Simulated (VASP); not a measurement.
# SnS2 in VASP: single point with PBE

Aim: the single point of SnS2 with PBE.

Program: VASP 6.6.1. These are calculated values, not measurements. Logs are shortened: lines on timing, memory, paths and dates and some standing lists are left out, and cuts for length are marked.

## Step 1: The cell of the first run

The cell holds a slab with vacuum, 3 atoms: a = 3.643 Å, b = 3.643 Å, c = 24.040 Å, α = 90.00°, β = 90.00°, γ = 120.00°.

## Step 2: Single point, PBE, non-collinear spin, zero start, spin-orbit coupling

Contents of INCAR:

```
PREC = Accurate
ENCUT = 400
EDIFF = 1E-6
ISMEAR = 0
SIGMA = 0.04
LREAL = F
LASPH = T
NELM = 200
ALGO = Normal
ISIF = 2
LWAVE = F
LCHARG = F
MAGMOM = 0 0 0 0 0 0 0 0 0
LORBIT = 11
LSORBIT = T
GGA_COMPAT = F
LORBMOM = T
LDIPOL = T
IDIPOL = 3
DIPOL = 0.5 0.5 0.377
GGA = PE
NBANDS = 39
NELMDL = -8
```

Contents of KPOINTS:

```
Automatic mesh
0
Gamma
  12 12 1
```

Contents of POSCAR:

```
SnS2
1.0
    3.6429136821      0.0000000000      0.0000000000
   -1.8214568411      3.1548557925      0.0000000000
    0.0000000000      0.0000000000     24.0400000000
S Sn
2 1
Direct
    0.3333333333      0.6666666667      0.3149468890
    0.6666666667      0.3333333333      0.4387816195
    0.0000000000      0.0000000000      0.3768915125
```

Potentials or basis: VASP PAW PBE potentials, release 64 (S, Sn_d).

Launch:

```bash
cat potpaw_PBE.64/S/POTCAR potpaw_PBE.64/Sn_d/POTCAR > POTCAR
mpirun -np 1 vasp_ncl > vasp.out
```

OUTCAR:

```text
PREC = Accurate
   ENCUT = 400
   EDIFF = 1E-6
   ISMEAR = 0
   LREAL = F
   LASPH = T
   NELM = 200
   ISIF = 2
   LORBIT = 11
   LSORBIT = T
   GGA = PE
   NELMDL = -8

 ion  position               nearest neighbor table
   1  0.333  0.667  0.315-   3 2.58   3 2.58   3 2.58
   2  0.667  0.333  0.439-   3 2.58   3 2.58   3 2.58
   3  0.000  0.000  0.377-   2 2.58   2 2.58   2 2.58   1 2.58   1 2.58   1 2.58

  LATTYP: Found a hexagonal cell.
 ALAT       =     3.6429136821
 C/A-ratio  =     6.5991132642

  Lattice vectors:

 A1 = (   3.6429136821,   0.0000000000,   0.0000000000)
 A2 = (  -1.8214568411,   3.1548557925,   0.0000000000)
 A3 = (   0.0000000000,   0.0000000000,  24.0400000000)

Analysis of symmetry for initial positions (statically):
=====================================================================
 Subroutine PRICEL returns:
 Original cell was already a primitive cell.

 Routine SETGRP: Setting up the symmetry group for a
 hexagonal supercell.

 Subroutine GETGRP returns: Found  6 space group operations
 (whereof  6 operations were pure point group operations)
 out of a pool of 24 trial point group operations.

The static configuration has the point symmetry C_3v.

Analysis of symmetry for dynamics (positions and initial velocities):
=====================================================================
 Subroutine PRICEL returns:
 Original cell was already a primitive cell.

 Routine SETGRP: Setting up the symmetry group for a
 hexagonal supercell.

 Subroutine GETGRP returns: Found  6 space group operations
 (whereof  6 operations were pure point group operations)
 out of a pool of 24 trial point group operations.

The dynamic configuration has the point symmetry C_3v.

Analysis of structural, dynamic, and magnetic symmetry:
=====================================================================
 Subroutine PRICEL returns:
 Original cell was already a primitive cell.

 Routine SETGRP: Setting up the symmetry group for a
 hexagonal supercell.

 Subroutine GETGRP returns: Found  6 space group operations
 (whereof  6 operations were pure point group operations)
 out of a pool of 24 trial point group operations.

The overall configuration has the point symmetry C_3v.

 Subroutine INISYM returns: Found  6 space group operations
 (whereof  6 operations are pure point group operations),
 and found     1 'primitive' translations

----------------------------------------------------------------------------------------

                                     Primitive cell

  volume of cell :     276.2885

  direct lattice vectors                    reciprocal lattice vectors
     3.642913682  0.000000000  0.000000000     0.274505543  0.158485849  0.000000000
    -1.821456841  3.154855792  0.000000000     0.000000000  0.316971699  0.000000000
     0.000000000  0.000000000 24.040000000     0.000000000  0.000000000  0.041597338

  length of vectors
     3.642913682  3.642913682 24.040000000     0.316971699  0.316971699  0.041597338

  position of ions in fractional coordinates (direct lattice)
     0.333333333  0.666666667  0.314946889
     0.666666667  0.333333333  0.438781619
     0.000000000  0.000000000  0.376891513

  ion indices of the primitive-cell ions
   primitive index   ion index
                 1           1
                 2           2
                 3           3

----------------------------------------------------------------------------------------

 KPOINTS: Automatic mesh

Automatic generation of k-mesh.
 Grid dimensions read from file:
 generate k-points for:   12   12    1

 Generating k-lattice:

  Cartesian coordinates                     Fractional coordinates (reciprocal lattice)
     0.022875462  0.013207154  0.000000000     0.083333333 -0.000000000  0.000000000
     0.000000000  0.026414308  0.000000000     0.000000000  0.083333333  0.000000000
     0.000000000  0.000000000  0.041597338     0.000000000  0.000000000  1.000000000

  Length of vectors
     0.026414308  0.026414308  0.041597338

  Shift w.r.t. Gamma in fractional coordinates (k-lattice)
     0.000000000  0.000000000  0.000000000

 Subroutine IBZKPT returns following result:
 ===========================================

 Found     31 irreducible k-points:

 Following reciprocal coordinates:
            Coordinates               Weight
  0.000000  0.000000  0.000000      1.000000
  0.083333  0.000000  0.000000      3.000000
 -0.083333 -0.000000  0.000000      3.000000
  0.166667  0.000000  0.000000      3.000000
 -0.166667 -0.000000  0.000000      3.000000
  0.250000  0.000000  0.000000      3.000000
[... 47 lines left out ...]
   PSTRESS=    0.0 pullay stress
   NELECT =      26.0000    total number of electrons
   NUPDOWN=      -1.0000    fix difference up-down
   EMIN   =  10.00;   EMAX   =-10.00  energy-range for DOS
   EFERMI =   0.00;   METHOD = LEGACY
   ISMEAR =     0;   SIGMA  =   0.04  broadening in eV -4-tet -1-fermi 0-gaus
   EFERMI_NEDOS =   21; number of points for ismear=-14 and -15
   IALGO  =     38    algorithm
   IMIX   =      4    mixing-type and parameters
     AMIX     =   0.40;   BMIX     =  1.00
     AMIX_MAG =   1.60;   BMIX_MAG =  1.00
  volume/ion in A,a.u.               =      92.10       621.50
  Fermi-wavevector in a.u.,A,eV,Ry     =   0.744638  1.407161  7.544230  0.554485
  Thomas-Fermi vector in A             =   1.840036
   LORBIT       =     11    0 simple, 1 ext, 2 COOP (PROOUT), +10 PAW based schemes
   GGA     = PE    functional components
   LHFCALC =     F    Hartree Fock is set to
   AEXX    =    0.0000 exact exchange contribution
   IVDW    =     0    specifies the selected vdW correction
   LEPSILON=     F    determine dielectric tensor
   LRPA    =     F    only Hartree local field effects (RPA)
 Gauss-broadening in eV      SIGMA  =   0.04
  energy-cutoff  :      400.00
  volume of cell :      276.29
 maximum number of plane-waves:     10140
   NGX = 11   NGY = 11   NGZ = 79

 number of electron      26.0000000 magnetization       0.0000000      0.0000000      0.0000000

 number of electron      25.9999995 magnetization       0.0000000     -0.0000000     -0.0000000

 number of electron      25.9999995 magnetization       0.0000000     -0.0000000      0.0000000

 dipolmoment           0.000000      0.000000     -0.000237 electrons x Angstroem

 Free energy of the ion-electron system (eV)
  ---------------------------------------------------
  ext. energy  EPLUGINS =         0.00000000
  ---------------------------------------------------
  free energy    TOTEN  =       -13.24162861 eV

  energy without entropy =      -13.24162861  energy(sigma->0) =      -13.24162861

 E-fermi :  -3.7619     XC(G=0):  -2.7888

 val. band max:       -3.9447985317   @ k =  -0.1667  -0.0000   0.0000
 cond. band min:      -2.3719004278   @ k =   0.5000   0.0000   0.0000
 fundamental gap:      1.5728981039
 Fermi energy:        -3.7618921056

 k-point     1 :       0.0000    0.0000    0.0000
  band No.  band energies     occupation
      1     -25.3276      1.00000
      2     -25.3276      1.00000
      3     -25.2954      1.00000
      4     -25.2954      1.00000
      5     -24.3137      1.00000
      6     -24.3137      1.00000
[... 973 lines left out ...]
     37       4.1503      0.00000
     38       4.1504      0.00000

 [... further k-points ...]

 [bands above 38 left out]

------------------------ aborting loop because EDIFF is reached ----------------------------------------

 vacuum level on the upper side and lower side of the slab       (xc-potential included)        -0.005        -0.001

  FORCE on cell =-STRESS in cart. coord.  units (eV):
  Direction    XX          YY          ZZ          XY          YZ          ZX
  --------------------------------------------------------------------------------------
  -------------------------------------------------------------------------------------
  Total        1.1281209      1.1281209      0.2761163     -0.0000000      0.0000000      0.0000000
  in kB        6.5418921      6.5418921      1.6011784     -0.0000000      0.0000000      0.0000000
  external PRESSURE =       4.8949876 kB  Pullay stress =       0.0000000 kB

 VOLUME and BASIS-vectors are now :
 -----------------------------------------------------------------------------
  energy-cutoff  :      400.00
  volume of cell :      276.29
      direct lattice vectors                 reciprocal lattice vectors
     3.642913682  0.000000000  0.000000000     0.274505543  0.158485849  0.000000000
    -1.821456841  3.154855792  0.000000000     0.000000000  0.316971699  0.000000000
     0.000000000  0.000000000 24.040000000     0.000000000  0.000000000  0.041597338

 POSITION                                       TOTAL-FORCE (eV/Angst)
 -----------------------------------------------------------------------------------
     -0.00000      2.10324      7.57132         0.000000     -0.000000     -0.095574
      1.82146      1.05162     10.54831        -0.000000      0.000000      0.108230
      0.00000      0.00000      9.06047         0.000000     -0.000000     -0.012656
 -----------------------------------------------------------------------------------
    total drift:                               -0.000000      0.000000      0.000471

  FREE ENERGIE OF THE ION-ELECTRON SYSTEM (eV)
  ---------------------------------------------------
  free  energy   TOTEN  =       -13.2416286144 eV

  energy  without entropy=      -13.2416286144  energy(sigma->0) =      -13.24162861

 vacuum level on the upper side and lower side of the slab         2.746         2.754

 orbital moment (x)

 # of ion     p       d       tot
 ----------------------------------------
  1        -0.000   0.000  -0.000
  2        -0.000   0.000  -0.000
  3        -0.000   0.000   0.000
 ----------------------------------------
           -0.000   0.000  -0.000

 orbital moment (y)

 # of ion     p       d       tot
 ----------------------------------------
  1        -0.000   0.000  -0.000
  2        -0.000   0.000  -0.000
  3        -0.000  -0.000  -0.000
 ----------------------------------------
           -0.000  -0.000  -0.000

 orbital moment (z)

 # of ion     p       d       tot
 ----------------------------------------
  1         0.000   0.000   0.000
  2         0.000   0.000   0.000
  3         0.000   0.000   0.000
 ----------------------------------------
            0.000   0.000   0.000

 Spin-Orbit-Coupling matrix elements

 Ion:    1  E_soc:     -0.0021858
 l=   1
     0.0000000    -0.0003621    -0.0003687
    -0.0003621     0.0000000    -0.0003621
    -0.0003687    -0.0003621     0.0000000
 l=   2
     0.0000000     0.0000000     0.0000000     0.0000000     0.0000000
     0.0000000     0.0000000     0.0000000     0.0000000     0.0000000
     0.0000000     0.0000000     0.0000000     0.0000000     0.0000000
     0.0000000     0.0000000     0.0000000     0.0000000     0.0000000
     0.0000000     0.0000000     0.0000000     0.0000000     0.0000000
 l=   3
     0.0000000     0.0000000     0.0000000     0.0000000     0.0000000     0.0000000     0.0000000
     0.0000000     0.0000000     0.0000000     0.0000000     0.0000000     0.0000000     0.0000000
     0.0000000     0.0000000     0.0000000     0.0000000     0.0000000     0.0000000     0.0000000
     0.0000000     0.0000000     0.0000000     0.0000000     0.0000000     0.0000000     0.0000000
[... 29 lines left out ...]
 l=   2
     0.0000000    -0.0011898     0.0000000    -0.0011898    -0.0048080
    -0.0011898     0.0000000    -0.0035911    -0.0011780    -0.0011898
     0.0000000    -0.0035911     0.0000000    -0.0035911     0.0000000
    -0.0011898    -0.0011780    -0.0035911     0.0000000    -0.0011898
    -0.0048080    -0.0011898     0.0000000    -0.0011898     0.0000000
 l=   3
     0.0000000     0.0000000     0.0000000     0.0000000     0.0000000     0.0000000     0.0000000
     0.0000000     0.0000000     0.0000000     0.0000000     0.0000000     0.0000000     0.0000000
     0.0000000     0.0000000     0.0000000     0.0000000     0.0000000     0.0000000     0.0000000
     0.0000000     0.0000000     0.0000000     0.0000000     0.0000000     0.0000000     0.0000000
     0.0000000     0.0000000     0.0000000     0.0000000     0.0000000     0.0000000     0.0000000
     0.0000000     0.0000000     0.0000000     0.0000000     0.0000000     0.0000000     0.0000000
     0.0000000     0.0000000     0.0000000     0.0000000     0.0000000     0.0000000     0.0000000

 total charge

# of ion       s       p       d       tot
------------------------------------------
    1        1.364   2.336   0.000   3.701
    2        1.364   2.337   0.000   3.701
    3        1.017   1.039  10.144  12.200
--------------------------------------------------
tot          3.746   5.712  10.144  19.602

 magnetization (x)

# of ion       s       p       d       tot
------------------------------------------
    1        0.000   0.000   0.000   0.000
    2       -0.000  -0.000   0.000  -0.000
    3        0.000   0.000  -0.000  -0.000
--------------------------------------------------
tot          0.000  -0.000  -0.000  -0.000

 magnetization (y)

# of ion       s       p       d       tot
------------------------------------------
    1        0.000   0.000   0.000   0.000
    2       -0.000  -0.000   0.000  -0.000
    3       -0.000   0.000   0.000  -0.000
--------------------------------------------------
tot         -0.000  -0.000   0.000  -0.000

 magnetization (z)

# of ion       s       p       d       tot
------------------------------------------
    1        0.000   0.000   0.000   0.000
    2        0.000   0.000   0.000   0.000
    3        0.000   0.000   0.000   0.000
--------------------------------------------------
tot          0.000   0.000   0.000   0.000
```

Wall time 25 min (1 thread of Intel Xeon 8259CL, shared host); peak memory 0.84 GiB.

Results:

* Free energy: -13.2416 eV
* Largest force: 0.108 eV/Å
* Net moment: 0.00 μB per cell
* Valence electrons inside the program's atomic spheres: S 3.70; Sn 12.20

Forces in eV/Å, atoms in the order of the input:
```
S    0.000  0.000 -0.096
S    0.000  0.000  0.108
Sn   0.000  0.000 -0.013
```

Moments on the atoms (μB; x, y, z):
```
S   0.00 0.00 0.00
S   0.00 0.00 0.00
Sn  0.00 0.00 0.00
```
